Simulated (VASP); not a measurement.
Crystal: AlP.

```xyz
2
Lattice="0.0000 2.7436 2.7436 2.7436 0.0000 2.7436 2.7436 2.7436 0.0000" Properties=species:S:1:pos:R:3 pbc="T T T"
P     4.1153    4.1153    4.1153
Al    0.0000    0.0000    0.0000
```

Base run:

| Property | Result |
| --- | --- |
| Program | VASP 6.6.1 |
| Functional | PBE |
| Potentials or basis | VASP PAW PBE potentials, release 64 (P, Al) |
| Cutoff | 500 eV |
| k mesh | 8 × 8 × 8 |
| Occupations | fermi-dirac, width 0.05 eV |
| Spin | no spin polarisation |

Its results: band gap on the k mesh 1.61 eV, indirect (least direct gap 3.18 eV); pressure 0.9 GPa.

Question: The run is repeated on the same cell with these changes: functional from PBE to PBEsol. What comes out?

Answer: Band gap on the k mesh 1.47 eV, indirect (least direct gap 3.08 eV); pressure -0.7 GPa.

PBEsol binds more tightly than PBE, so the same cell stands under less pressure.

Caveats: the PAW data sets were made with another functional, which shifts forces and pressure a little (some runs).

A k mesh can miss the band edges.

Wall-clock times with 2 atoms in the input: PBE single point, 9.1 s on one MPI rank of Intel Xeon Platinum 8375C (Ice Lake); PBEsol single point, 20 s on one MPI rank of Intel Xeon 8259CL. The times give a sense of scale, and aren't a controlled comparison. The hosts were shared with other jobs.
